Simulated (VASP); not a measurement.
Here is a VASP 6.6.1 calculation.

File INCAR:

```
SYSTEM = InGaAs
ALGO = Normal ; DIPOL = 0.5 0.5 0.293
EDIFF = 1E-6 ; ENCUT = 400
GGA = PE ; GGA_COMPAT = .False.
IDIPOL = 3 ; ISIF = 2
ISMEAR = 0 ; ISPIN = 2
IVDW = 12 ; LASPH = .True.
LCHARG = .False. ; LDIPOL = .True.
LORBIT = 11 ; LREAL = .False.
LWAVE = .False. ; MAGMOM = 0 0 1
NBANDS = 26 ; NELM = 200
NELMDL = -8 ; PREC = Accurate
SIGMA = 0.05
```

The input KPOINTS:

```
k-points
0
Gamma
  6 6 1
  0 0 0
```

Contents of POSCAR:

```
InGaAs
1.0
    4.3353547912      0.0000000000      0.0000000000
   -2.1676773956      3.7545273836      0.0000000000
    0.0000000000      0.0000000000     17.6695326066
In As Ga
1 1 1
Direct
    0.3333333333      0.6666666667      0.2642702957
    0.6666666667      0.3333333333      0.2263783706
    1.0000000000      0.0000000000      0.3882124536
```

Potentials or basis: VASP PAW PBE potentials, release 64 (In_d, As, Ga_d).

The run is started by

```bash
$ cat potpaw_PBE.64/In_d/POTCAR potpaw_PBE.64/As/POTCAR potpaw_PBE.64/Ga_d/POTCAR > POTCAR
$ mpirun -np 1 vasp_std > vasp.out
```

Question: What does it give for the net moment?

Answer: 0.00 μB per cell.

Question: What does it give for the dispersion energy per atom?

Answer: -0.208 eV.

Question: What does it give for the largest force?

Answer: 0.683 eV/Å.

Forces in eV/Å, atoms in the order of the input:
```
In   0.000  0.000  0.683
As   0.000  0.000 -0.493
Ga   0.000  0.000 -0.190
```

Timing: the PBE+D3(BJ) single point behind this (3 atoms in its input) took 5.5 min on one MPI rank of Intel Xeon 8259CL. The host was shared with other jobs, which can slow a run.
